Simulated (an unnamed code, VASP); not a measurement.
TiBO3: VASP beside the unnamed code

Contents of INCAR:

```
SYSTEM = TiBO3
PREC = Accurate
ENCUT = 600
EDIFF = 1E-6
ISMEAR = -1
SIGMA = 0.1
LREAL = .False.
LASPH = .True.
NELM = 120
ALGO = Normal
ISIF = 2
LWAVE = .False.
LCHARG = .True.
GGA = RP
LELF = .True.
LVHAR = .True.
NBANDS = 44
GGA_COMPAT = .False.
```

Contents of KPOINTS:

```
Automatic mesh
0
Gamma
  4 3 7
  0 0 0
```

File POSCAR:

```
TiBO3
1.0
    4.4619262000      0.0000000000      0.0000000000
    0.0000000000      7.8607600200      0.0000000000
    0.0000000000      0.0000000000      2.7359291600
O B Ti
6 2 2
Direct
    0.2836000000      0.0830000000      0.5000000000
    0.7164000000      0.9170000000      0.5000000000
    0.2836000000      0.4170000000      0.5000000000
    0.7164000000      0.5830000000      0.5000000000
    0.8640000000      0.2500000000      0.0000000000
    0.1360000000      0.7500000000      0.0000000000
    0.0744000000      0.2500000000      0.5000000000
    0.9256000000      0.7500000000      0.5000000000
    0.5000000000      0.0000000000      0.0000000000
    0.5000000000      0.5000000000      0.0000000000
```

Input for the unnamed code:

```yaml
crystal:
  lattice:
    - [4.4619262, 0.0, 0.0]
    - [0.0, 7.86076002, 0.0]
    - [0.0, 0.0, 2.73592916]
  atoms:
    - { symbol: O, position: [0.2836, 0.083, 0.5] }
    - { symbol: O, position: [0.7164, 0.917, 0.5] }
    - { symbol: O, position: [0.2836, 0.417, 0.5] }
    - { symbol: O, position: [0.7164, 0.583, 0.5] }
    - { symbol: B, position: [0.0744, 0.25, 0.5] }
    - { symbol: B, position: [0.9256, 0.75, 0.5] }
    - { symbol: O, position: [0.864, 0.25, 0.0] }
    - { symbol: O, position: [0.136, 0.75, 0.0] }
    - { symbol: Ti, position: [0.5, 0.0, 0.0] }
    - { symbol: Ti, position: [0.5, 0.5, 0.0] }
  symmetry: { tolerance: 0.0003 }
kpoints:
  mp_grid: { grid: [4, 3, 7], shift: [0, 0, 0] }
magnetization:
  spin_polarized: false
scf:
  occupations: { method: fermi_dirac }
hamiltonian:
  pseudopotentials: { kind: paw }
  xc: rpbe
basis:
  ecutwfc: 420
output:
  forces: true
  stress: true
  eigenvalues: true
  write_density: true
  write_potential: true
  elf: true
  volumetric_format: npy
accuracy: medium
```

Alike in both runs: task single point; functional RPBE; k mesh 4 × 3 × 7; no spin polarisation.

|  | VASP | unnamed code |
| --- | --- | --- |
| version | VASP 6.6.1 | unnamed code |
| potentials or method | VASP PAW PBE potentials, release 64 (O, B, Ti_sv) | PAW plane waves |
| plane-wave cutoff (eV) | 600 | 420 |
| occupations | fermi-dirac, width 0.1 eV | fermi-dirac |
| valence electrons in the cell | 66 | 66 |

VASP gave:

```
gap on the k mesh at the Fermi level (eV) : none
pressure (GPa)                            : 18.2
rms of the force components (eV/Å)        : 3.225
```

Task: Which values does the unnamed code return?

Result: gap on the k mesh at the Fermi level (eV): none; pressure (GPa): 18.3; rms of the force components (eV/Å): 3.213.

VASP's potentials were made for PBE, not for RPBE. A gap of «none» marks a metal or a gap that the smearing closes.

Cost of the runs:

|  | VASP | unnamed code |
| --- | --- | --- |
| wall time | not given | 4.7 s |
| run on | 1 core | 1 thread |
| processor | Intel Xeon 8481C | Intel Xeon 6975P-C (Granite Rapids) |
| launch command | `mpirun -np 1 vasp_std > vasp.out` | `dft run input.yaml --threads 1 --pin off --max-ram 2560MiB --backend cpu --events-out ev --progress --plain --runs-dir out` |

Each time is that of a single run on a shared host, so it is rough. A time includes anything else that the run computed. The unnamed code was a development build.
